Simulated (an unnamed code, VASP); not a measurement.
## P in VASP and in the unnamed code

```
CELL_PARAMETERS angstrom
5.63512 0.00000 0.00000
0.00000 19.63244 0.00000
-1.60040 0.00000 6.11985
ATOMIC_POSITIONS crystal
P 0.14580 0.41261 0.68959
P 0.17230 0.44297 0.36140
P 0.17230 0.55703 0.36140
P 0.14580 0.58739 0.68959
P 0.22713 0.50000 0.91279
P 0.54287 0.58689 0.33046
P 0.75654 0.55800 0.65858
P 0.75654 0.44200 0.65858
P 0.54287 0.41311 0.33046
P 0.60849 0.50000 0.12513
```

Alike in both runs: task relaxation of cell and atoms; functional PBEsol; k mesh 6 × 2 × 6; occupations gaussian, width 0.02 eV; no spin polarisation.

|  | VASP | unnamed code |
| --- | --- | --- |
| version | VASP 6.6.1 | unnamed code |
| potentials or method | VASP PAW PBE potentials, release 64 (P) | scalar-relativistic, plane waves, PAW |
| plane-wave cutoff (eV) | 500 | 420 |
| valence electrons in the cell | 50 | 50 |

|  | VASP | unnamed code | unnamed code less VASP |
| --- | --- | --- | --- |
| gap on the k mesh at the Fermi level, each at its own relaxed structure (eV) | 1.04 | 1.01 | -0.029 |
| relaxed volume (Å³/atom) | 64.07 | 64.25 | +0.174 |
| relaxed length of the cell vector where the two differ most in proportion (Å) | 19.616 | 19.686 | +0.0704 |

VASP's potentials were made for PBE, not for PBEsol.
